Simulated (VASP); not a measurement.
# CO2 (Pa-3) in VASP: a series of runs, part 2 of 3

VASP 6.6.1. The steps go on from the part before.

### 3 Single point, PBEsol

The input, INCAR:

```
SYSTEM = CO2
PREC = Accurate
ENCUT = 520
EDIFF = 1E-7
ISMEAR = 0
SIGMA = 0.01
LREAL = .False.
LASPH = .True.
NELM = 80
ALGO = Normal
ISIF = 2
LWAVE = .False.
LCHARG = .True.
GGA = PS
LELF = .True.
LVHAR = .True.
NBANDS = 44
```

The input, KPOINTS:

```
Automatic mesh
0
Gamma
  6 6 6
  0 0 0
```

The input, POSCAR:

```
CO2
1.0
    5.1022201204      0.0000000000      0.0000000000
    0.0000000000      5.1022201204      0.0000000000
    0.0000000000      0.0000000000      5.1022201204
C O
4 8
Direct
    0.0000000000      0.0000000000      0.0000000000
    0.5000000000      0.0000000000      0.5000000000
    0.5000000000      0.5000000000      0.0000000000
    0.0000000000      0.5000000000      0.5000000000
    0.1316374953      0.1316374953      0.1316374953
    0.3683625047      0.8683625047      0.6316374953
    0.6316374953      0.3683625047      0.8683625047
    0.8683625047      0.6316374953      0.3683625047
    0.8683625047      0.8683625047      0.8683625047
    0.6316374953      0.1316374953      0.3683625047
    0.3683625047      0.6316374953      0.1316374953
    0.1316374953      0.3683625047      0.6316374953
```

Potentials or basis: VASP PAW PBE potentials, release 64 (C, O).

Launch:

```sh
$ cat potpaw_PBE.64/C/POTCAR potpaw_PBE.64/O/POTCAR > POTCAR
$ mpirun -np 1 vasp_std > vasp.out
```

OUTCAR:

```text
SYSTEM = CO2
   PREC = Accurate
   ENCUT = 520
   EDIFF = 1E-7
   ISMEAR = 0
   LREAL = .False.
   LASPH = .True.
   NELM = 80
   ISIF = 2
   GGA = PS

 ion  position               nearest neighbor table
   1  0.000  0.000  0.000-   5 1.16   9 1.16
   2  0.500  0.000  0.500-   6 1.16  10 1.16
   3  0.500  0.500  0.000-   7 1.16  11 1.16
   4  0.000  0.500  0.500-   8 1.16  12 1.16
   5  0.132  0.132  0.132-   1 1.16
   6  0.368  0.868  0.632-   2 1.16
   7  0.632  0.368  0.868-   3 1.16
   8  0.868  0.632  0.368-   4 1.16
   9  0.868  0.868  0.868-   1 1.16
  10  0.632  0.132  0.368-   2 1.16
  11  0.368  0.632  0.132-   3 1.16
  12  0.132  0.368  0.632-   4 1.16

  LATTYP: Found a simple cubic cell.
 ALAT       =     5.1022201204

  Lattice vectors:

 A1 = (   5.1022201204,   0.0000000000,   0.0000000000)
 A2 = (   0.0000000000,   5.1022201204,   0.0000000000)
 A3 = (   0.0000000000,   0.0000000000,   5.1022201204)

Analysis of symmetry for initial positions (statically):
=====================================================================
 Subroutine PRICEL returns:
 Original cell was already a primitive cell.

 Routine SETGRP: Setting up the symmetry group for a
 simple cubic supercell.

 Subroutine GETGRP returns: Found 24 space group operations
 (whereof  6 operations were pure point group operations)
 out of a pool of 48 trial point group operations.

The static configuration has the point symmetry S_6 .
 The point group associated with its full space group is T_h .

Analysis of symmetry for dynamics (positions and initial velocities):
=====================================================================
 Subroutine PRICEL returns:
 Original cell was already a primitive cell.

 Routine SETGRP: Setting up the symmetry group for a
 simple cubic supercell.

 Subroutine GETGRP returns: Found 24 space group operations
 (whereof  6 operations were pure point group operations)
 out of a pool of 48 trial point group operations.

The dynamic configuration has the point symmetry S_6 .
 The point group associated with its full space group is T_h .

 Subroutine INISYM returns: Found 24 space group operations
 (whereof  6 operations are pure point group operations),
 and found     1 'primitive' translations

----------------------------------------------------------------------------------------

                                     Primitive cell

  volume of cell :     132.8243

  direct lattice vectors                    reciprocal lattice vectors
     5.102220120  0.000000000  0.000000000     0.195993112  0.000000000  0.000000000
     0.000000000  5.102220120  0.000000000     0.000000000  0.195993112  0.000000000
     0.000000000  0.000000000  5.102220120     0.000000000  0.000000000  0.195993112

  length of vectors
[... 61 lines left out ...]
  0.333333  0.000000  0.000000      6.000000
  0.500000  0.000000  0.000000      3.000000
  0.166667  0.166667  0.000000     12.000000
  0.333333  0.166667  0.000000     12.000000
[... 16 lines left out ...]
  0.500000  0.500000  0.333333      6.000000
  0.500000  0.500000  0.500000      1.000000
   k-points           NKPTS =     24   k-points in BZ     NKDIM =     24   number of bands    NBANDS=     44
   number of dos      NEDOS =    301   number of ions     NIONS =     12
   total plane-waves  NPLWV =  64000
   dimension x,y,z NGX =    40 NGY =   40 NGZ =   40
   dimension x,y,z NGXF=    80 NGYF=   80 NGZF=   80
   ions per type =               4   8
   NGX,Y,Z   is equivalent  to a cutoff of  13.03, 13.03, 13.03 a.u.
   NGXF,Y,Z  is equivalent  to a cutoff of  26.07, 26.07, 26.07 a.u.
 SYSTEM =  CO2
   PREC   = accura    normal or accurate (medium, high low for compatibility)
   ISTART =      0    job   : 0-new  1-cont  2-samecut
   ICHARG =      2    charge: 1-file 2-atom 10-const
   ISPIN  =      1    spin polarized calculation?
   LNONCOLLINEAR =      F non collinear calculations
   LSORBIT =      F    spin-orbit coupling
   LASPH  =      T    aspherical Exc in radial PAW
   ENCUT  =  520.0 eV  38.22 Ry    6.18 a.u.   9.49  9.49  9.49*2*pi/ulx,y,z
   NELM   =     80;   NELMIN=  2; NELMDL= -5     # of ELM steps
   EDIFF  = 0.1E-06   stopping-criterion for ELM
   LREAL  =      F    real-space projection
   EDIFFG = 0.1E-05   stopping-criterion for IOM
   NSW    =      0    number of steps for IOM
   IBRION =     -1    ionic relax: 0-MD 1-quasi-New 2-CG
   NFREE  =      0    steps in history (QN), initial steepest desc. (CG)
   ISIF   =      2    stress and relaxation
   ISYM   =      2    0-nonsym 1-usesym 2-fastsym
   POTIM  = 0.5000    time-step for ionic-motion
   TEBEG  =    0.0;   TEEND  =   0.0 temperature during run
   PSTRESS=    0.0 pullay stress
   NELECT =      64.0000    total number of electrons
   NUPDOWN=      -1.0000    fix difference up-down
   EMIN   =  10.00;   EMAX   =-10.00  energy-range for DOS
   EFERMI =   0.00;   METHOD = LEGACY
   ISMEAR =     0;   SIGMA  =   0.01  broadening in eV -4-tet -1-fermi 0-gaus
   EFERMI_NEDOS =   21; number of points for ismear=-14 and -15
   IALGO  =     38    algorithm
   IMIX   =      4    mixing-type and parameters
     AMIX     =   0.40;   BMIX     =  1.00
     AMIX_MAG =   1.60;   BMIX_MAG =  1.00
  volume/ion in A,a.u.               =      11.07        74.70
  Fermi-wavevector in a.u.,A,eV,Ry     =   1.283440  2.425350 22.411771  1.647219
  Thomas-Fermi vector in A             =   2.415693
   LORBIT       =      0    0 simple, 1 ext, 2 COOP (PROOUT), +10 PAW based schemes
   GGA     = PS    functional components
   LHFCALC =     F    Hartree Fock is set to
   AEXX    =    0.0000 exact exchange contribution
   IVDW    =     0    specifies the selected vdW correction
   LEPSILON=     F    determine dielectric tensor
   LRPA    =     F    only Hartree local field effects (RPA)
 non-spin polarized calculation
 Gauss-broadening in eV      SIGMA  =   0.01
  energy-cutoff  :      520.00
  volume of cell :      132.82
 maximum number of plane-waves:      3596
 NGX is ok and might be reduce to    40

 number of electron      63.9999935 magnetization

 Free energy of the ion-electron system (eV)
  ---------------------------------------------------
  ext. energy  EPLUGINS =         0.00000000
  ---------------------------------------------------
  free energy    TOTEN  =       -94.66542917 eV

  energy without entropy =      -94.66542917  energy(sigma->0) =      -94.66542917

 E-fermi :  -1.6187     XC(G=0):  -9.5265

 val. band max:       -1.7043598108   @ k =   0.0000   0.0000   0.0000
 cond. band min:       5.3718858771   @ k =   0.0000   0.0000   0.0000
 fundamental gap:      7.0762456879
 Fermi energy:        -1.6186734292

 k-point     1 :       0.0000    0.0000    0.0000
  band No.  band energies     occupation
      1     -22.8433      2.00000
      2     -22.2693      2.00000
      3     -22.2693      2.00000
      4     -22.2693      2.00000
      5     -21.4657      2.00000
      6     -21.4657      2.00000
[... 1117 lines left out ...]
     43       8.5390      0.00000
     44       8.5390      0.00000

------------------------ aborting loop because EDIFF is reached ----------------------------------------

  FORCE on cell =-STRESS in cart. coord.  units (eV):
  Direction    XX          YY          ZZ          XY          YZ          ZX
  --------------------------------------------------------------------------------------
  -------------------------------------------------------------------------------------
  Total        6.7417791      6.7417791      6.7417791      0.0000000     -0.0000000      0.0000000
  in kB       81.3219023     81.3219023     81.3219023      0.0000000     -0.0000000      0.0000000
  external PRESSURE =      81.3219023 kB  Pullay stress =       0.0000000 kB

 VOLUME and BASIS-vectors are now :
 -----------------------------------------------------------------------------
  energy-cutoff  :      520.00
  volume of cell :      132.82
      direct lattice vectors                 reciprocal lattice vectors
     5.102220120  0.000000000  0.000000000     0.195993112  0.000000000  0.000000000
     0.000000000  5.102220120  0.000000000     0.000000000  0.195993112  0.000000000
     0.000000000  0.000000000  5.102220120     0.000000000  0.000000000  0.195993112

 POSITION                                       TOTAL-FORCE (eV/Angst)
 -----------------------------------------------------------------------------------
      0.00000      0.00000      0.00000         0.000000     -0.000000      0.000000
      2.55111      0.00000      2.55111         0.000000     -0.000000      0.000000
      2.55111      2.55111      0.00000         0.000000     -0.000000      0.000000
      0.00000      2.55111      2.55111         0.000000     -0.000000      0.000000
      0.67164      0.67164      0.67164         0.415145      0.415145      0.415145
      1.87947      4.43058      3.22275        -0.415145     -0.415145      0.415145
      3.22275      1.87947      4.43058         0.415145     -0.415145     -0.415145
      4.43058      3.22275      1.87947        -0.415145      0.415145     -0.415145
      4.43058      4.43058      4.43058        -0.415145     -0.415145     -0.415145
      3.22275      0.67164      1.87947         0.415145      0.415145     -0.415145
      1.87947      3.22275      0.67164        -0.415145      0.415145      0.415145
      0.67164      1.87947      3.22275         0.415145     -0.415145      0.415145
 -----------------------------------------------------------------------------------
    total drift:                               -0.000000      0.000000      0.000000

  FREE ENERGIE OF THE ION-ELECTRON SYSTEM (eV)
  ---------------------------------------------------
  free  energy   TOTEN  =       -94.6654291652 eV

  energy  without entropy=      -94.6654291652  energy(sigma->0) =      -94.66542917
```

Wall time 4.2 min (1 thread of Oxide Virtual Turin-like, shared host); peak memory 0.24 GiB.

Results:

| Item | Value |
| --- | --- |
| Free energy | -94.6654 eV |
| Pressure | 8.1 GPa |
| Largest force | 0.719 eV/Å |
| Band gap on the k mesh | 7.08 eV |

Forces in eV/Å, atoms in the order of the input:
```
C    0.000  0.000  0.000
C    0.000  0.000  0.000
C    0.000  0.000  0.000
C    0.000  0.000  0.000
O    0.415  0.415  0.415
O   -0.415 -0.415  0.415
O    0.415 -0.415 -0.415
O   -0.415  0.415 -0.415
O   -0.415 -0.415 -0.415
O    0.415  0.415 -0.415
O   -0.415  0.415  0.415
O    0.415 -0.415  0.415
```

Caveat: the cell stands under pressure; this functional lacks dispersion, which holds the molecules together, so the pressure and a relaxed volume are unreliable; the PAW data sets were made with another functional, which shifts forces and pressure a little. A k mesh can miss the band edges.

### 4 Single point, PBEsol

The input, INCAR:

```
SYSTEM = CO2
PREC = Accurate
ENCUT = 520
EDIFF = 1E-6
ISMEAR = 0
SIGMA = 0.02
LREAL = .FALSE.
LASPH = .TRUE.
NELM = 80
ALGO = Normal
ISIF = 2
LWAVE = .FALSE.
LCHARG = .FALSE.
GGA = PS
NBANDS = 44
```

The input, KPOINTS:

```
regular mesh
0
G
  6 6 6
  0 0 0
```

POSCAR is that of step 3.

Launch:

```sh
$ cat potpaw_PBE.64/C/POTCAR potpaw_PBE.64/O/POTCAR > POTCAR
$ mpirun -np 1 vasp_std > vasp.out
```

Run time: 3.5 min. Hardware: 1 thread of Oxide Virtual Turin-like, shared host; peak memory 0.24 GiB.

Results (log left out):

* Free energy: -94.6654 eV
* Pressure: 8.1 GPa
* Largest force: 0.719 eV/Å
* Band gap on the k mesh: 7.08 eV

Forces on the atoms (eV/Å):
```
C    0.000  0.000  0.000
C    0.000  0.000  0.000
C    0.000  0.000  0.000
C    0.000  0.000  0.000
O    0.415  0.415  0.415
O   -0.415 -0.415  0.415
O    0.415 -0.415 -0.415
O   -0.415  0.415 -0.415
O   -0.415 -0.415 -0.415
O    0.415  0.415 -0.415
O   -0.415  0.415  0.415
O    0.415 -0.415  0.415
```

Levels at points of the mesh, in eV from the valence-band top:
| k point | band 28 | band 29 | band 30 | band 31 | band 32 | band 33 | band 34 | band 35 | band 36 | band 37 |
| --- | --- | --- | --- | --- | --- | --- | --- | --- | --- | --- |
| (0.00, 0.00, 0.00) | -0.39 | -0.39 | -0.39 | 0.00 | 0.00 | 7.08 | 7.61 | 7.61 | 7.61 | 8.15 |
| (0.50, 0.00, 0.00) | -0.73 | -0.56 | -0.56 | -0.11 | -0.11 | 7.53 | 7.53 | 7.93 | 7.93 | 8.35 |
| (0.50, 0.50, 0.00) | -0.62 | -0.48 | -0.48 | -0.48 | -0.48 | 7.54 | 7.54 | 7.54 | 7.54 | 8.64 |
| (0.50, 0.50, 0.50) | -0.67 | -0.60 | -0.60 | -0.60 | -0.60 | 7.48 | 7.48 | 7.48 | 7.48 | 9.01 |

Caveat: the cell stands under pressure; this functional lacks dispersion, which holds the molecules together, so the pressure and a relaxed volume are unreliable; the PAW data sets were made with another functional, which shifts forces and pressure a little. A k mesh can miss the band edges.

### 5 Relaxation of cell and atoms, PBEsol, target pressure 5.9 GPa, at which the enthalpy is minimised

The input, INCAR:

```
PREC     = Accurate       # precision mode
ENCUT    = 600            # plane-wave cutoff, eV
EDIFF    = 1E-7           # SCF threshold, eV
ISMEAR   = 0              # smearing method
SIGMA    = 0.1            # smearing width, eV
LREAL    = False          # projectors in reciprocal space
LASPH    = True           # aspherical terms in the spheres
NELM     = 80             # most SCF steps
ALGO     = Normal         # electronic algorithm
ISIF     = 3              # what is computed and relaxed
LWAVE    = False          # write WAVECAR
LCHARG   = False          # write CHGCAR
GGA      = PS             # functional
IBRION   = 2              # ionic algorithm
NSW      = 80             # ionic steps
EDIFFG   = -0.05          # ionic threshold
PSTRESS  = 59.0
```

The input, KPOINTS:

```
Automatic mesh
0
Gamma
  4 4 4
```

The input, POSCAR:

```
CO2
1.0
    5.1038401748      0.0000000000      0.0000000000
    0.0000000000      5.1038401748      0.0000000000
    0.0000000000      0.0000000000      5.1038401748
C O
4 8
Direct
    0.0000000000      0.0000000000      0.0000000000
    0.5000000000      0.0000000000      0.5000000000
    0.5000000000      0.5000000000      0.0000000000
    0.0000000000      0.5000000000      0.5000000000
    0.1315935471      0.1315935471      0.1315935471
    0.3684064529      0.8684064529      0.6315935471
    0.6315935471      0.3684064529      0.8684064529
    0.8684064529      0.6315935471      0.3684064529
    0.8684064529      0.8684064529      0.8684064529
    0.6315935471      0.1315935471      0.3684064529
    0.3684064529      0.6315935471      0.1315935471
    0.1315935471      0.3684064529      0.6315935471
```

Launch:

```sh
$ cat potpaw_PBE.64/C/POTCAR potpaw_PBE.64/O/POTCAR > POTCAR
$ mpirun -np 1 vasp_std > vasp.out
```

Wall time 5.1 min (1 thread of Oxide Virtual Turin-like, shared host); peak memory 0.25 GiB.

Results (log left out):

```
Free energy                                                : -94.7392 eV
Relaxed volume                                             : 11.11 Å³/atom
Relaxed cell                                               : a = 5.109 Å, b = 5.109 Å, c = 5.109 Å, α = 90.00°, β = 90.00°, γ = 90.00°
Space group after relaxing (to 0.1 Å)                      : Pa-3 (No. 205)
Energy change on relaxing (the run minimises the enthalpy) : -2.5 meV/atom
Ionic steps                                                : 3
Pressure after relaxing                                    : 5.3 GPa
Largest force after relaxing                               : 0.014 eV/Å
Band gap on the k mesh                                     : 6.99 eV
```

Forces on the atoms (eV/Å):
```
C    0.000  0.000  0.000
C    0.000  0.000  0.000
C    0.000  0.000  0.000
C    0.000  0.000  0.000
O    0.008  0.008  0.008
O   -0.008 -0.008  0.008
O    0.008 -0.008 -0.008
O   -0.008  0.008 -0.008
O   -0.008 -0.008 -0.008
O    0.008  0.008 -0.008
O   -0.008  0.008  0.008
O    0.008 -0.008  0.008
```

Step by step:
| step | energy change (eV) | largest force (eV/Å) | pressure (GPa) | volume (Å³) |
| --- | --- | --- | --- | --- |
| 1 | 0.0000 | 0.6960 | 7.83 | 132.95 |
| 2 | 0.3711 | 3.2624 | -7.09 | 135.53 |
| 3 | -0.0302 | 0.0141 | 5.30 | 133.33 |

Final structure:
```
CELL_PARAMETERS angstrom
5.10873 0.00000 0.00000
0.00000 5.10873 0.00000
0.00000 0.00000 5.10873
ATOMIC_POSITIONS crystal
C 0.00000 0.00000 0.00000
C 0.50000 0.00000 0.50000
C 0.50000 0.50000 0.00000
C 0.00000 0.50000 0.50000
O 0.13218 0.13218 0.13218
O 0.36782 0.86782 0.63218
O 0.63218 0.36782 0.86782
O 0.86782 0.63218 0.36782
O 0.86782 0.86782 0.86782
O 0.63218 0.13218 0.36782
O 0.36782 0.63218 0.13218
O 0.13218 0.36782 0.63218
```

Levels at points of the mesh, in eV from the valence-band top:
```
           k point  band 29  band 30  band 31  band 32  band 33  band 34  band 35  band 36
(0.00, 0.00, 0.00)    -0.39    -0.39     0.00     0.00     6.99     7.49     7.49     7.49
(0.50, 0.00, 0.00)    -0.57    -0.57    -0.11    -0.11     7.42     7.42     7.82     7.82
(0.50, 0.50, 0.00)    -0.48    -0.48    -0.48    -0.48     7.43     7.43     7.43     7.43
(0.50, 0.50, 0.50)    -0.60    -0.60    -0.60    -0.60     7.37     7.37     7.37     7.37
```

Caveat: the cell is relaxed towards a set pressure, so the run minimises the enthalpy, not the energy; this functional lacks dispersion, which holds the molecules together, so the pressure and a relaxed volume are unreliable; the PAW data sets were made with another functional, which shifts forces and pressure a little.

[end of part 2 of 3]
